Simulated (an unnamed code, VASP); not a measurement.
## Two plane-wave programs on RbGe4

```
Rb Ge
1.0
     2.68485   -6.17774    0.00000
     2.68485    6.17774    0.00000
     0.00000    0.00000    4.21317
Rb Ge
1 4
Cartesian
  2.6849 0.0000 0.0000
  2.6849 4.9789 2.1066
  2.6849 -4.9789 2.1066
  2.6849 3.5445 0.0000
  2.6849 -3.5445 0.0000
```

Alike in both runs: functional PBE; k mesh 6 × 6 × 4; occupations gaussian, width 0.1 eV; no spin polarisation.

The unnamed code relaxed the structure, and its values are those at the end. VASP's run is a single point on that final structure, the one shown.

|  | VASP | unnamed code |
| --- | --- | --- |
| version | VASP 6.6.1 | unnamed code |
| potentials or method | VASP PAW PBE potentials, release 64 (Rb_sv, Ge_d) | scalar-relativistic, plane waves, PAW |
| plane-wave cutoff (eV) | 520 | 420 |
| valence electrons in the cell | 65 | 65 |

|  | VASP | unnamed code | unnamed code less VASP |
| --- | --- | --- | --- |
| gap on the k mesh at the Fermi level (eV) | none | none | - |
| pressure (GPa) | 0.1 | 0.1 | +0.01 |

A gap of «none» marks a metal or a gap that the smearing closes.

The k mesh is coarse, so the values compare programs but aren't converged.

Cost of the runs:

|  | unnamed code | VASP |
| --- | --- | --- |
| wall time | 174 s | not given |
| run on | 1 thread | 1 core |
| processor | Arm Neoverse V2 | Intel Xeon 8259CL |
| launch command | `dft run input.yaml --threads 1 --pin off --max-ram 2560MiB --backend cpu --events-out ev --progress --plain --runs-dir out` | `mpirun -np 1 vasp_std > vasp.out` |

Each time is that of a single run on a host shared with other jobs, which can slow it. The unnamed code's time covers its whole relaxation, of 18 steps. The unnamed code was a development build. These times show the scale of the cost.
